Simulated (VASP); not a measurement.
TaAl5B: single point with PBE

TaAl5B:

```xyz
7
Lattice="6.4620 0.0000 0.0000 0.0000 6.4620 0.0000 0.0000 0.0000 4.2619" Properties=species:S:1:pos:R:3 pbc="T T T"
Ta    0.0000    0.0000    0.0000
Al    5.0093    5.0093    2.1310
Al    1.4527    1.4527    2.1310
Al    1.4527    5.0093    2.1310
Al    5.0093    1.4527    2.1310
Al    3.2310    3.2310    2.1310
B     0.0000    0.0000    2.1310
```

The cell was generated, and may not be a known phase.

| Item | Value |
| --- | --- |
| Program | VASP 6.6.1 |
| Task | single point |
| Functional | PBE |
| Potentials or basis | VASP PAW PBE potentials, release 64 (Ta_pv, Al, B) |
| Cutoff | 500 eV |
| k mesh | 3 × 3 × 4 |
| Occupations | gaussian, width 0.2 eV |
| Spin | no spin polarisation |

```json
{
  "Pressure": "0.6 GPa",
  "Largest force": "0.067 eV/Å",
  "Band gap on the k mesh": "zero (an odd number of electrons rules out a gap without spin polarisation)"
}
```

Forces on the atoms (eV/Å):
```
Ta   0.000  0.000  0.000
Al  -0.047 -0.047  0.000
Al   0.047  0.047  0.000
Al   0.047 -0.047  0.000
Al  -0.047  0.047  0.000
Al   0.000  0.000  0.000
B    0.000  0.000  0.000
```

Stress tensor (GPa, compression positive):
```
0.72 0.00 0.00
0.00 0.72 0.00
0.00 0.00 0.49
```

Levels at points of the mesh, in eV from the Fermi level:
| k point | band 11 | band 12 | band 13 | band 14 | band 15 | band 16 | band 17 | band 18 | band 19 | band 20 |
| --- | --- | --- | --- | --- | --- | --- | --- | --- | --- | --- |
| (0.00, 0.00, 0.00) | -2.01 | -1.76 | -0.89 | -0.46 | -0.46 | 1.93 | 1.93 | 1.95 | 2.12 | 3.33 |
| (0.00, 0.00, 0.50) | -2.00 | -1.39 | -0.58 | -0.10 | 0.01 | 0.01 | 0.51 | 0.51 | 0.51 | 3.56 |

It took 45 s on 1 thread of Intel Xeon 8481C, with other jobs on the host, peak memory 0.26 GiB.

Caveat: the k points lie up to 0.37 Å⁻¹ apart, too coarse for converged energies and pressures of a metal; spin-orbit coupling is left out, which moves the levels of the heavy elements.
